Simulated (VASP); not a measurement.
# Pd (Fm-3m) in VASP: single point with LDA

Aim: the single point of Pd with LDA.

All numbers are computed with VASP 6.6.1; they aren't measurements. Logs are shortened: lines on timing, memory, paths and dates and some standing lists are left out, and cuts for length are marked.

**1. The cell of the first run**

It takes space group Fm-3m (No. 225, cubic). Conventional cell: a = 3.839 Å, b = 3.839 Å, c = 3.839 Å, α = 90.00°, β = 90.00°, γ = 90.00°. Within 3.6 Å of Pd (site symmetry m-3m) lie 12 Pd at 2.71 Å.

**2. Single point, LDA**

The input, INCAR:

```
PREC = Accurate
ENCUT = 500
EDIFF = 1E-6
ISMEAR = 0
SIGMA = 0.1
LREAL = F
LASPH = T
NELM = 120
ALGO = Normal
ISIF = 2
LWAVE = F
LCHARG = F
GGA = CA
NBANDS = 11
GGA_COMPAT = F
```

The input, KPOINTS:

```
regular mesh
0
Gamma
  18 18 18
```

The input, POSCAR:

```
Pd
1.0
    0.0000000000      1.9193171108      1.9193171108
    1.9193171108      0.0000000000      1.9193171108
    1.9193171108      1.9193171108      0.0000000000
Pd
1
Direct
    0.0000000000      0.0000000000      0.0000000000
```

Potentials or basis: VASP PAW LDA potentials, release 64 (Pd).

Started as:

```
cat potpaw_LDA.64/Pd/POTCAR > POTCAR
mpirun -np 1 vasp_std > vasp.out
```

OUTCAR:

```text
PREC = Accurate
   ENCUT = 500
   EDIFF = 1E-6
   ISMEAR = 0
   LREAL = F
   LASPH = T
   NELM = 120
   ISIF = 2
   GGA = CA

 ion  position               nearest neighbor table
   1  0.000  0.000  0.000-

  LATTYP: Found a face centered cubic cell.
 ALAT       =     3.8386342216

  Lattice vectors:

 A1 = (   0.0000000000,   1.9193171108,   1.9193171108)
 A2 = (   1.9193171108,   0.0000000000,   1.9193171108)
 A3 = (   1.9193171108,   1.9193171108,   0.0000000000)

Analysis of symmetry for initial positions (statically):
=====================================================================
 Subroutine PRICEL returns:
 Original cell was already a primitive cell.

 Routine SETGRP: Setting up the symmetry group for a
 face centered cubic supercell.

 Subroutine GETGRP returns: Found 48 space group operations
 (whereof 48 operations were pure point group operations)
 out of a pool of 48 trial point group operations.

The static configuration has the point symmetry O_h .

Analysis of symmetry for dynamics (positions and initial velocities):
=====================================================================
 Subroutine PRICEL returns:
 Original cell was already a primitive cell.

 Routine SETGRP: Setting up the symmetry group for a
 face centered cubic supercell.

 Subroutine GETGRP returns: Found 48 space group operations
 (whereof 48 operations were pure point group operations)
 out of a pool of 48 trial point group operations.

The dynamic configuration has the point symmetry O_h .

 Subroutine INISYM returns: Found 48 space group operations
 (whereof 48 operations are pure point group operations),
 and found     1 'primitive' translations

----------------------------------------------------------------------------------------

                                     Primitive cell

  volume of cell :      14.1407

  direct lattice vectors                    reciprocal lattice vectors
     0.000000000  1.919317111  1.919317111    -0.260509322  0.260509322  0.260509322
     1.919317111  0.000000000  1.919317111     0.260509322 -0.260509322  0.260509322
     1.919317111  1.919317111  0.000000000     0.260509322  0.260509322 -0.260509322

  length of vectors
     2.714324289  2.714324289  2.714324289     0.451215382  0.451215382  0.451215382

  position of ions in fractional coordinates (direct lattice)
     0.000000000  0.000000000  0.000000000

  ion indices of the primitive-cell ions
   primitive index   ion index
                 1           1

----------------------------------------------------------------------------------------

 KPOINTS: regular mesh

Automatic generation of k-mesh.
 Grid dimensions read from file:
 generate k-points for:   18   18   18

 Generating k-lattice:

  Cartesian coordinates                     Fractional coordinates (reciprocal lattice)
    -0.014472740  0.014472740  0.014472740     0.055555556  0.000000000  0.000000000
     0.014472740 -0.014472740  0.014472740     0.000000000  0.055555556  0.000000000
     0.014472740  0.014472740 -0.014472740     0.000000000  0.000000000  0.055555556

  Length of vectors
     0.025067521  0.025067521  0.025067521

  Shift w.r.t. Gamma in fractional coordinates (k-lattice)
     0.000000000  0.000000000  0.000000000

 Subroutine IBZKPT returns following result:
 ===========================================

 Found    195 irreducible k-points:

 Following reciprocal coordinates:
            Coordinates               Weight
  0.000000  0.000000  0.000000      1.000000
  0.055556  0.000000  0.000000      8.000000
  0.111111  0.000000  0.000000      8.000000
  0.166667  0.000000  0.000000      8.000000
  0.222222  0.000000  0.000000      8.000000
  0.277778  0.000000  0.000000      8.000000
[... 16 lines left out ...]
 -0.277778  0.055556  0.000000     24.000000
 -0.222222  0.055556  0.000000     24.000000
 [... further k-points ...]
   k-points           NKPTS =    195   k-points in BZ     NKDIM =    195   number of bands    NBANDS=     11
   number of dos      NEDOS =    301   number of ions     NIONS =      1
   total plane-waves  NPLWV =   8000
   dimension x,y,z NGX =    20 NGY =   20 NGZ =   20
   dimension x,y,z NGXF=    40 NGYF=   40 NGZF=   40
   ions per type =               1
   NGX,Y,Z   is equivalent  to a cutoff of  12.25, 12.25, 12.25 a.u.
   NGXF,Y,Z  is equivalent  to a cutoff of  24.50, 24.50, 24.50 a.u.
 SYSTEM =  unknown system
   PREC   = accura    normal or accurate (medium, high low for compatibility)
   ISTART =      0    job   : 0-new  1-cont  2-samecut
   ICHARG =      2    charge: 1-file 2-atom 10-const
   ISPIN  =      1    spin polarized calculation?
   LNONCOLLINEAR =      F non collinear calculations
   LSORBIT =      F    spin-orbit coupling
   LASPH  =      T    aspherical Exc in radial PAW
   ENCUT  =  500.0 eV  36.75 Ry    6.06 a.u.   4.95  4.95  4.95*2*pi/ulx,y,z
   NELM   =    120;   NELMIN=  2; NELMDL= -5     # of ELM steps
   EDIFF  = 0.1E-05   stopping-criterion for ELM
   LREAL  =      F    real-space projection
   EDIFFG = 0.1E-04   stopping-criterion for IOM
   NSW    =      0    number of steps for IOM
   IBRION =     -1    ionic relax: 0-MD 1-quasi-New 2-CG
   NFREE  =      0    steps in history (QN), initial steepest desc. (CG)
   ISIF   =      2    stress and relaxation
   ISYM   =      2    0-nonsym 1-usesym 2-fastsym
   POTIM  = 0.5000    time-step for ionic-motion
   TEBEG  =    0.0;   TEEND  =   0.0 temperature during run
   PSTRESS=    0.0 pullay stress
   NELECT =      10.0000    total number of electrons
   NUPDOWN=      -1.0000    fix difference up-down
   EMIN   =  10.00;   EMAX   =-10.00  energy-range for DOS
   EFERMI =   0.00;   METHOD = LEGACY
   ISMEAR =     0;   SIGMA  =   0.10  broadening in eV -4-tet -1-fermi 0-gaus
   EFERMI_NEDOS =   21; number of points for ismear=-14 and -15
   IALGO  =     38    algorithm
   IMIX   =      4    mixing-type and parameters
     AMIX     =   0.40;   BMIX     =  1.00
     AMIX_MAG =   1.60;   BMIX_MAG =  1.00
  volume/ion in A,a.u.               =      14.14        95.43
  Fermi-wavevector in a.u.,A,eV,Ry     =   1.458539  2.756239 28.944170  2.127337
  Thomas-Fermi vector in A             =   2.575212
   LORBIT       =      0    0 simple, 1 ext, 2 COOP (PROOUT), +10 PAW based schemes
   GGA     = CA    functional components
   LHFCALC =     F    Hartree Fock is set to
   AEXX    =    0.0000 exact exchange contribution
   IVDW    =     0    specifies the selected vdW correction
   LEPSILON=     F    determine dielectric tensor
   LRPA    =     F    only Hartree local field effects (RPA)
 non-spin polarized calculation
 Gauss-broadening in eV      SIGMA  =   0.10
  energy-cutoff  :      500.00
  volume of cell :       14.14
 maximum number of plane-waves:       370
   NGX =  9   NGY =  9   NGZ =  9

 number of electron      10.0000005 magnetization

 Free energy of the ion-electron system (eV)
  ---------------------------------------------------
  ext. energy  EPLUGINS =         0.00000000
  ---------------------------------------------------
  free energy    TOTEN  =        -6.50352990 eV

  energy without entropy =       -6.49249850  energy(sigma->0) =       -6.49801420

 E-fermi :  10.3387     XC(G=0): -13.7764

 val. band max:       10.3368249573   @ k =  -0.4444   0.3889   0.1111
 cond. band min:      10.3424144938   @ k =   0.5000   0.1111   0.0000
 fundamental gap:      0.0055895365
 Fermi energy:        10.3386639779

 k-point     1 :       0.0000    0.0000    0.0000
  band No.  band energies     occupation
      1       2.7626      2.00000
      2       7.2624      2.00000
      3       7.2624      2.00000
      4       7.2624      2.00000
      5       9.0262      2.00000
      6       9.0262      2.00000
      7      27.4703      0.00000
      8      32.4345      0.00000
      9      32.4345      0.00000
     10      32.4345      0.00000
     11      35.9522      0.00000

 k-point     2 :       0.0556    0.0000    0.0000
  band No.  band energies     occupation
      1       2.8795      2.00000
      2       7.2184      2.00000
      3       7.3046      2.00000
      4       7.3046      2.00000
      5       9.0050      2.00000
      6       9.0050      2.00000
      7      27.6077      0.00000
      8      31.6902      0.00000
      9      32.5792      0.00000
     10      32.5792      0.00000
     11      35.9722      0.00000

 k-point     3 :       0.1111    0.0000    0.0000
  band No.  band energies     occupation
      1       3.2167      2.00000
      2       7.1087      2.00000
      3       7.4149      2.00000
      4       7.4149      2.00000
      5       8.9602      2.00000
      6       8.9602      2.00000
      7      27.9372      0.00000
      8      30.1564      0.00000
      9      32.9928      0.00000
     10      32.9928      0.00000
     11      35.9858      0.00000

 k-point     4 :       0.1667    0.0000    0.0000
  band No.  band energies     occupation
      1       3.7234      2.00000
      2       7.0059      2.00000
      3       7.5392      2.00000
      4       7.5392      2.00000
      5       8.9512      2.00000
      6       8.9512      2.00000
      7      27.8172      0.00000
      8      28.8708      0.00000
      9      33.6056      0.00000
     10      33.6056      0.00000
     11      36.0458      0.00000
[... 239 lines left out ...]
 k-point    22 :      -0.3333    0.0556    0.0000
  band No.  band energies     occupation
      1       4.8382      2.00000
      2       7.3591      2.00000
      3       7.4490      2.00000
      4       8.4415      2.00000
      5       9.5801      2.00000
      6      10.3435      0.94568
      7      21.4698      0.00000
      8      27.7085      0.00000
      9      31.7896      0.00000
     10      33.8751      0.00000
     11      35.9660      0.00000

 k-point    23 :      -0.2778    0.0556    0.0000
  band No.  band energies     occupation
      1       4.8053      2.00000
      2       7.4181      2.00000
      3       7.5688      2.00000
      4       7.6472      2.00000
      5       9.1945      2.00000
      6       9.8448      2.00000
      7      23.5156      0.00000
      8      28.2526      0.00000
      9      32.4776      0.00000
     10      35.4271      0.00000
     11      35.7041      0.00000

 k-point    24 :      -0.2222    0.0556    0.0000
  band No.  band energies     occupation
      1       4.5263      2.00000
      2       7.0164      2.00000
      3       7.6147      2.00000
      4       7.6519      2.00000
      5       8.8852      2.00000
      6       9.4543      2.00000
      7      25.5526      0.00000
      8      28.6776      0.00000
      9      32.9290      0.00000
     10      35.1932      0.00000
     11      35.6958      0.00000

 [... further k-points ...]

------------------------ aborting loop because EDIFF is reached ----------------------------------------

  FORCE on cell =-STRESS in cart. coord.  units (eV):
  Direction    XX          YY          ZZ          XY          YZ          ZX
  --------------------------------------------------------------------------------------
  -------------------------------------------------------------------------------------
  Total        0.0345326      0.0345326      0.0345326      0.0000000      0.0000000     -0.0000000
  in kB        3.9126426      3.9126426      3.9126426      0.0000000      0.0000000     -0.0000000
  external PRESSURE =       3.9126426 kB  Pullay stress =       0.0000000 kB

 VOLUME and BASIS-vectors are now :
 -----------------------------------------------------------------------------
  energy-cutoff  :      500.00
  volume of cell :       14.14
      direct lattice vectors                 reciprocal lattice vectors
     0.000000000  1.919317111  1.919317111    -0.260509322  0.260509322  0.260509322
     1.919317111  0.000000000  1.919317111     0.260509322 -0.260509322  0.260509322
     1.919317111  1.919317111  0.000000000     0.260509322  0.260509322 -0.260509322

 POSITION                                       TOTAL-FORCE (eV/Angst)
 -----------------------------------------------------------------------------------
      0.00000      0.00000      0.00000         0.000000      0.000000     -0.000000
 -----------------------------------------------------------------------------------
    total drift:                                0.000000      0.000000      0.000000

  FREE ENERGIE OF THE ION-ELECTRON SYSTEM (eV)
  ---------------------------------------------------
  free  energy   TOTEN  =        -6.5035298964 eV

  energy  without entropy=       -6.4924984987  energy(sigma->0) =       -6.49801420
```

It took 18 s on 1 thread of Intel Xeon 8481C, shared host; peak memory 0.14 GiB.

Results:

| Item | Value |
| --- | --- |
| Free energy | -6.5035 eV |
| Pressure | 0.4 GPa |
| Band gap on the k mesh | zero (bands 5 and 6 overlap by 1.71 eV) |

Levels at points of the mesh, in eV from the Fermi level:
```tsv
k point	band 3	band 4	band 5	band 6	band 7	band 8
(0.00, 0.00, 0.00)	-3.08	-3.08	-1.31	-1.31	17.13	22.10
(0.50, 0.00, 0.00)	-3.12	-0.02	-0.02	0.84	7.59	16.52
(0.50, 0.50, 0.00)	-0.04	0.32	0.32	3.24	11.16	13.29
```
